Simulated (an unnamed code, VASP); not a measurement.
## W: VASP beside the unnamed code

File INCAR:

```
ALGO = Normal
EDIFF = 1E-6
ENCUT = 520
GGA = CA
ISIF = 2
ISMEAR = 0
LASPH = True
LCHARG = False
LREAL = False
LWAVE = False
NBANDS = 13
NELM = 100
PREC = Accurate
SIGMA = 0.15
```

File KPOINTS:

```
k-points
0
Gamma
  20 20 20
```

The input POSCAR:

```
W
1.0
   -1.5367164717      1.5367164717      1.5367164717
    1.5367164717     -1.5367164717      1.5367164717
    1.5367164717      1.5367164717     -1.5367164717
W
1
Direct
    0.0000000000      0.0000000000      0.0000000000
```

Input for the unnamed code:

```yaml
crystal:
  lattice:
    - [-1.5367164717, 1.5367164717, 1.5367164717]
    - [1.5367164717, -1.5367164717, 1.5367164717]
    - [1.5367164717, 1.5367164717, -1.5367164717]
  atoms:
    - { symbol: W, position: [0.0, 0.0, 0.0] }
basis:
  ecutwfc: 420
kpoints:
  mp_grid: { grid: [20, 20, 20] }
hamiltonian:
  xc: lda
  pseudopotentials: { kind: paw, paw: { folder: soft_1 } }
scf:
  occupations: { method: gaussian, width: 0.15 }
output:
  forces: true
  stress: true
  eigenvalues: true
```

Change from the starting cell: equal engineering shear yz, xz and xy +0.0000, equal normal strain along x, y and z -0.0200.

Alike in both runs: task single point; functional LDA; k mesh 20 × 20 × 20; occupations gaussian, width 0.15 eV; no spin polarisation.

|  | VASP | unnamed code |
| --- | --- | --- |
| version | VASP 6.6.1 | unnamed code |
| potentials or method | VASP PAW LDA potentials, release 64 (W_sv), cutoff 520 eV | scalar-relativistic, plane waves, PAW |
| valence electrons in the cell | 14 | 14 |

|  | VASP | unnamed code | unnamed code less VASP |
| --- | --- | --- | --- |
| gap on the k mesh at the Fermi level (eV) | none | none | - |
| pressure (GPa) | 25.2 | 22.8 | -2.39 |

LDA's correlation is that of Perdew and Zunger in VASP and of Perdew and Wang (1992) in the unnamed code. A gap of «none» marks a metal or a gap that the smearing closes.

Spin-orbit coupling is off throughout.

How long it took:

|  | VASP | unnamed code |
| --- | --- | --- |
| wall time | not given | 2.8 s |
| run on | 1 core | 1 thread |
| processor | Intel Xeon Platinum 8375C (Ice Lake) | Arm Neoverse V1 |
| launch command | `mpirun -np 1 vasp_std > vasp.out` | `dft run input.yaml --threads 1 --pin off --max-ram 2048MiB --backend cpu --events-out ev --progress --plain --runs-dir out` |

Each time is that of a single run on a host shared with other jobs, which can slow it. A time includes anything else that the run computed. The unnamed code was a development build. These times show the scale of the cost.
